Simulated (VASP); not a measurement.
# CaSe (Immm) in VASP: single point with HSE06

Aim: the single point of CaSe with HSE06.

All numbers are computed with VASP 6.6.1; they aren't measurements. Logs are shortened: lines on timing, memory, paths and dates and some standing lists are left out, and cuts for length are marked.

### 1 The cell of the first run

It takes space group Immm (No. 71, orthorhombic). The conventional cell has a = 4.142 Å, b = 4.251 Å, c = 5.935 Å, α = 90.00°, β = 90.00°, γ = 90.00°. Within 3.9 Å of Ca (site symmetry mmm) lie 6 Se at 2.97 Å. Within 3.9 Å of Se (site symmetry mmm) lie 6 Ca at 2.97 Å.

### 2 Single point, HSE06 (shear xy strain -2.6%)

Contents of POSCAR:

```
CaSe
1.0
   -0.0385779565      2.9675351117      2.9675351117
    2.9675351117     -0.0385779565      2.9675351117
    2.9289571552      2.9289571552      0.0000000000
Ca Se
1 1
Direct
    0.0000000000      0.0000000000      0.0000000000
    0.5000000000      0.5000000000      0.5000000000
```

Contents of INCAR.step1:

```
PREC     = Accurate       # precision mode
ENCUT    = 520            # plane-wave cutoff, eV
EDIFF    = 1E-5           # SCF threshold, eV
ISMEAR   = 0              # smearing method
SIGMA    = 0.01           # smearing width, eV
LREAL    = F              # projectors in reciprocal space
LASPH    = T              # aspherical terms in the spheres
NELM     = 80             # most SCF steps
ALGO     = Normal         # electronic algorithm
ISIF     = 2              # what is computed and relaxed
LWAVE    = T              # write WAVECAR
NBANDS   = 15             # bands
GGA      = PE             # functional
KPAR     = 2
```

Contents of INCAR.step2:

```
PREC     = Accurate       # precision mode
ENCUT    = 520            # plane-wave cutoff, eV
EDIFF    = 1E-7           # SCF threshold, eV
ISMEAR   = 0              # smearing method
SIGMA    = 0.01           # smearing width, eV
LREAL    = F              # projectors in reciprocal space
LASPH    = T              # aspherical terms in the spheres
NELM     = 80             # most SCF steps
ALGO     = Normal         # electronic algorithm
ISIF     = 2              # what is computed and relaxed
LWAVE    = F              # write WAVECAR
LCHARG   = T              # write CHGCAR
GGA      = PE             # functional
LHFCALC  = T              # exact exchange
HFSCREEN = 0.2079         # screening, 1/A
PRECFOCK = Normal       
LVHAR    = T            
NBANDS   = 15             # bands
ISTART   = 1            
KPAR     = 2
```

Contents of KPOINTS:

```
Automatic mesh
0
Gamma
  6 6 6
```

Potentials or basis: VASP PAW PBE potentials, release 64 (Ca_sv, Se).

Started as:

```console
$ cat potpaw_PBE.64/Ca_sv/POTCAR potpaw_PBE.64/Se/POTCAR > POTCAR
$ cp INCAR.step1 INCAR
$ mpirun -np 2 vasp_std > vasp.out
$ cp INCAR.step2 INCAR
$ mpirun -np 2 vasp_std > vasp.out
```

OUTCAR:

```text
PREC = Accurate
   ENCUT = 520
   EDIFF = 1E-7
   ISMEAR = 0
   LREAL = F
   LASPH = T
   NELM = 80
   ISIF = 2
   GGA = PE
   LHFCALC = T
   HFSCREEN = 0.2079
   PRECFOCK = Normal
   ISTART = 1

 ion  position               nearest neighbor table
   1  0.000  0.000  0.000-   2 2.97   2 2.97   2 2.97   2 2.97   2 2.97   2 2.97
   2  0.500  0.500  0.500-   1 2.97   1 2.97   1 2.97   1 2.97   1 2.97   1 2.97

  LATTYP: Found a body centered orthorhombic cell.
 ALAT       =     4.1421709325
 B/A-ratio  =     1.0263424519
 C/A-ratio  =     1.4328404887

  Lattice vectors:

 A1 = (   0.0385779565,  -2.9675351117,  -2.9675351117)
 A2 = (  -0.0385779565,   2.9675351117,  -2.9675351117)
 A3 = (   2.9675351117,  -0.0385779565,   2.9675351117)

Analysis of symmetry for initial positions (statically):
=====================================================================
 Subroutine PRICEL returns:
 Original cell was already a primitive cell.

 Routine SETGRP: Setting up the symmetry group for a
 body centered orthorhombic supercell.

 Subroutine GETGRP returns: Found  8 space group operations
 (whereof  8 operations were pure point group operations)
 out of a pool of  8 trial point group operations.

The static configuration has the point symmetry D_2h.

Analysis of symmetry for dynamics (positions and initial velocities):
=====================================================================
 Subroutine PRICEL returns:
 Original cell was already a primitive cell.

 Routine SETGRP: Setting up the symmetry group for a
 body centered orthorhombic supercell.

 Subroutine GETGRP returns: Found  8 space group operations
 (whereof  8 operations were pure point group operations)
 out of a pool of  8 trial point group operations.

The dynamic configuration has the point symmetry D_2h.

 Subroutine INISYM returns: Found  8 space group operations
 (whereof  8 operations are pure point group operations),
 and found     1 'primitive' translations

----------------------------------------------------------------------------------------

                                     Primitive cell

  volume of cell :      52.2570

  direct lattice vectors                    reciprocal lattice vectors
    -0.038577957  2.967535112  2.967535112    -0.166327742  0.166327742  0.168490003
     2.967535112 -0.038577957  2.967535112     0.166327742 -0.166327742  0.168490003
     2.928957155  2.928957155  0.000000000     0.170709223  0.170709223 -0.168490003

  length of vectors
     4.196905710  4.196905710  4.142170932     0.289341869  0.289341869  0.294401357

  position of ions in fractional coordinates (direct lattice)
     0.000000000  0.000000000  0.000000000
     0.500000000  0.500000000  0.500000000

  ion indices of the primitive-cell ions
   primitive index   ion index
                 1           1
                 2           2

----------------------------------------------------------------------------------------

 KPOINTS: Automatic mesh

Automatic generation of k-mesh.
 Grid dimensions read from file:
 generate k-points for:    6    6    6

 Generating k-lattice:

  Cartesian coordinates                     Fractional coordinates (reciprocal lattice)
    -0.027721290  0.027721290  0.028081667     0.166666667  0.000000000  0.000000000
     0.027721290 -0.027721290  0.028081667     0.000000000  0.166666667  0.000000000
     0.028451537  0.028451537 -0.028081667     0.000000000  0.000000000  0.166666667

  Length of vectors
     0.048223645  0.048223645  0.049066893

  Shift w.r.t. Gamma in fractional coordinates (k-lattice)
     0.000000000  0.000000000  0.000000000

 Subroutine IBZKPT returns following result:
 ===========================================

 Found     46 irreducible k-points:

 Following reciprocal coordinates:
            Coordinates               Weight
  0.000000  0.000000  0.000000      1.000000
  0.166667 -0.000000  0.000000      4.000000
  0.333333 -0.000000  0.000000      4.000000
  0.500000  0.000000  0.000000      2.000000
  0.166667  0.166667  0.000000      2.000000
  0.333333  0.166667  0.000000      4.000000
[... 16 lines left out ...]
 -0.166667  0.333333  0.166667      4.000000
  0.500000  0.500000  0.166667      4.000000
 [... further k-points ...]
   k-points           NKPTS =     46   k-points in BZ     NKDIM =    216   number of bands    NBANDS=     15
   number of dos      NEDOS =    301   number of ions     NIONS =      2
   total plane-waves  NPLWV =  32768
   dimension x,y,z NGX =    32 NGY =   32 NGZ =   32
   dimension x,y,z NGXF=    64 NGYF=   64 NGZF=   64
   ions per type =               1   1
   NGX,Y,Z   is equivalent  to a cutoff of  12.68, 12.68, 12.84 a.u.
   NGXF,Y,Z  is equivalent  to a cutoff of  25.35, 25.35, 25.69 a.u.
 SYSTEM =  unknown system
   PREC   = accura    normal or accurate (medium, high low for compatibility)
   ISTART =      1    job   : 0-new  1-cont  2-samecut
   ICHARG =      0    charge: 1-file 2-atom 10-const
   ISPIN  =      1    spin polarized calculation?
   LNONCOLLINEAR =      F non collinear calculations
   LSORBIT =      F    spin-orbit coupling
   LASPH  =      T    aspherical Exc in radial PAW
   ENCUT  =  520.0 eV  38.22 Ry    6.18 a.u.   7.80  7.80  7.70*2*pi/ulx,y,z
   NELM   =     80;   NELMIN=  2; NELMDL=  0     # of ELM steps
   EDIFF  = 0.1E-06   stopping-criterion for ELM
   LREAL  =      F    real-space projection
   EDIFFG = 0.1E-05   stopping-criterion for IOM
   NSW    =      0    number of steps for IOM
   IBRION =     -1    ionic relax: 0-MD 1-quasi-New 2-CG
   NFREE  =      0    steps in history (QN), initial steepest desc. (CG)
   ISIF   =      2    stress and relaxation
   ISYM   =      3    0-nonsym 1-usesym 2-fastsym
   POTIM  = 0.5000    time-step for ionic-motion
   TEBEG  =    0.0;   TEEND  =   0.0 temperature during run
   PSTRESS=    0.0 pullay stress
   NELECT =      16.0000    total number of electrons
   NUPDOWN=      -1.0000    fix difference up-down
   EMIN   =  10.00;   EMAX   =-10.00  energy-range for DOS
   EFERMI =   0.00;   METHOD = LEGACY
   ISMEAR =     0;   SIGMA  =   0.01  broadening in eV -4-tet -1-fermi 0-gaus
   EFERMI_NEDOS =   21; number of points for ismear=-14 and -15
   IALGO  =     38    algorithm
   IMIX   =      1    mixing-type and parameters
     AMIX     =   0.40;   BMIX     =  1.00
     AMIX_MAG =   1.60;   BMIX_MAG =  1.00
  volume/ion in A,a.u.               =      26.13       176.32
  Fermi-wavevector in a.u.,A,eV,Ry     =   1.103401  2.085126 16.565013  1.217494
  Thomas-Fermi vector in A             =   2.239859
   LORBIT       =      0    0 simple, 1 ext, 2 COOP (PROOUT), +10 PAW based schemes
   GGA     = PE    functional components
   LHFCALC =     T    Hartree Fock is set to
   PRECFOCK=normal    Normal, Fast or Accurate (Low or Medium for compatibility)
   ENCUT4O =  -1.0   cutoff for four orbital integrals eV
   NKREDX  =     1    reduce k-point grid by
   NKREDY  =     1    reduce k-point grid by
   NKREDZ  =     1    reduce k-point grid by
   AEXX    =    0.2500 exact exchange contribution
   HFSCREEN=    0.2079 screening length (either q_TF or 0.3 A-1)
   HFSCREENC=   0.2079 screening length for correlation (either q_TF or 0.3 A-1)
   ENCUTFOCK=  -1.0 apply spherical cutoff to Coloumb kernel
   IVDW    =     0    specifies the selected vdW correction
   LEPSILON=     F    determine dielectric tensor
   LRPA    =     F    only Hartree local field effects (RPA)
 non-spin polarized calculation
 Gauss-broadening in eV      SIGMA  =   0.01
  energy-cutoff  :      520.00
  volume of cell :       52.26
 maximum number of plane-waves:      1420
  NGX = 24; NGY = 24; NGZ = 24

 number of electron      15.9999999 magnetization

 Free energy of the ion-electron system (eV)
  ---------------------------------------------------
  ext. energy  EPLUGINS =         0.00000000
  ---------------------------------------------------
  free energy    TOTEN  =       -10.68497740 eV

  energy without entropy =      -10.68497740  energy(sigma->0) =      -10.68497740

 E-fermi :   1.9574     XC(G=0):  -7.5956

 val. band max:        1.8848369743   @ k =   0.0000   0.0000   0.0000
 cond. band min:       4.8093361521   @ k =   0.5000   0.5000   0.0000
 fundamental gap:      2.9244991778
 Fermi energy:         1.9573630695

 k-point     1 :       0.0000    0.0000    0.0000
  band No.  band energies     occupation
      1     -41.0427      2.00000
      2     -20.5623      2.00000
      3     -20.5595      2.00000
      4     -20.5567      2.00000
      5     -11.0636      2.00000
      6       1.7295      2.00000
      7       1.8031      2.00000
      8       1.8848      2.00000
      9       6.0213      0.00000
     10       6.6327      0.00000
     11       6.7556      0.00000
     12       6.8493      0.00000
     13       7.3793      0.00000
     14       7.3808      0.00000
     15      12.5139      0.00000

 k-point     2 :       0.1667   -0.0000    0.0000
  band No.  band energies     occupation
      1     -41.0411      2.00000
      2     -20.5885      2.00000
      3     -20.5639      2.00000
      4     -20.5595      2.00000
      5     -10.8885      2.00000
      6       0.5353      2.00000
      7       1.4052      2.00000
      8       1.5087      2.00000
      9       6.5293      0.00000
     10       7.1078      0.00000
     11       7.2357      0.00000
     12       7.5899      0.00000
     13       8.0785      0.00000
     14       8.0986      0.00000
     15      12.8756      0.00000

 k-point     3 :       0.3333   -0.0000    0.0000
  band No.  band energies     occupation
      1     -41.0378      2.00000
      2     -20.6486      2.00000
      3     -20.5671      2.00000
      4     -20.5617      2.00000
      5     -10.5081      2.00000
      6      -1.0893      2.00000
      7       0.8200      2.00000
      8       0.9208      2.00000
      9       6.7973      0.00000
     10       8.0306      0.00000
     11       8.1561      0.00000
     12       9.1396      0.00000
     13       9.6345      0.00000
     14       9.6576      0.00000
     15      12.4570      0.00000
[... 343 lines left out ...]
 k-point    23 :      -0.1667    0.3333    0.1667
  band No.  band energies     occupation
      1     -41.0354      2.00000
      2     -20.6346      2.00000
      3     -20.5981      2.00000
      4     -20.5809      2.00000
      5     -10.4020      2.00000
      6      -0.9409      2.00000
      7       0.3024      2.00000
      8       0.6207      2.00000
      9       6.5381      0.00000
     10       8.1545      0.00000
     11       8.7048      0.00000
     12       9.1166      0.00000
     13       9.2790      0.00000
     14      10.5645      0.00000
     15      11.4365      0.00000

 k-point    24 :       0.5000    0.5000    0.1667
  band No.  band energies     occupation
      1     -41.0338      2.00000
      2     -20.6425      2.00000
      3     -20.6042      2.00000
      4     -20.5856      2.00000
      5     -10.3711      2.00000
      6      -0.8929      2.00000
      7       0.2983      2.00000
      8       0.6164      2.00000
      9       5.5953      0.00000
     10       8.6425      0.00000
     11       8.6799      0.00000
     12       9.1619      0.00000
     13       9.3445      0.00000
     14       9.5099      0.00000
     15      12.3022      0.00000

 [... further k-points ...]

------------------------ aborting loop because EDIFF is reached ----------------------------------------

  FORCE on cell =-STRESS in cart. coord.  units (eV):
  Direction    XX          YY          ZZ          XY          YZ          ZX
  --------------------------------------------------------------------------------------
  -------------------------------------------------------------------------------------
  Total        0.0838557      0.0838557      0.0751512      0.2458743      0.0000000      0.0000000
  in kB        2.5709826      2.5709826      2.3041054      7.5384075      0.0000000      0.0000000
  external PRESSURE =       2.4820236 kB  Pullay stress =       0.0000000 kB

 VOLUME and BASIS-vectors are now :
 -----------------------------------------------------------------------------
  energy-cutoff  :      520.00
  volume of cell :       52.26
      direct lattice vectors                 reciprocal lattice vectors
    -0.038577957  2.967535112  2.967535112    -0.166327742  0.166327742  0.168490003
     2.967535112 -0.038577957  2.967535112     0.166327742 -0.166327742  0.168490003
     2.928957155  2.928957155  0.000000000     0.170709223  0.170709223 -0.168490003

 POSITION                                       TOTAL-FORCE (eV/Angst)
 -----------------------------------------------------------------------------------
      0.00000      0.00000      0.00000         0.000000     -0.000000     -0.000000
      2.92896      2.92896      2.96754        -0.000000      0.000000      0.000000
 -----------------------------------------------------------------------------------
    total drift:                               -0.000000      0.000000     -0.000000

  FREE ENERGIE OF THE ION-ELECTRON SYSTEM (eV)
  ---------------------------------------------------
  free  energy   TOTEN  =       -10.6849773992 eV

  energy  without entropy=      -10.6849773992  energy(sigma->0) =      -10.68497740
```

Run time: 1.6 h. Hardware: 2 MPI ranks of Intel Xeon Platinum 8259CL at 2.50GHz (Skylake/Cascade Lake), shared host; peak memory 0.32 GiB.

Results:

| Quantity | Value |
| --- | --- |
| Free energy | -10.6850 eV |
| Pressure | 0.2 GPa |
| Band gap on the k mesh | 2.92 eV (least direct gap 3.92 eV) |

Caveat: the cell differs from its parent crystal (shear xy strain -2.6%); the PAW data sets were made with another functional, which shifts forces and pressure a little.
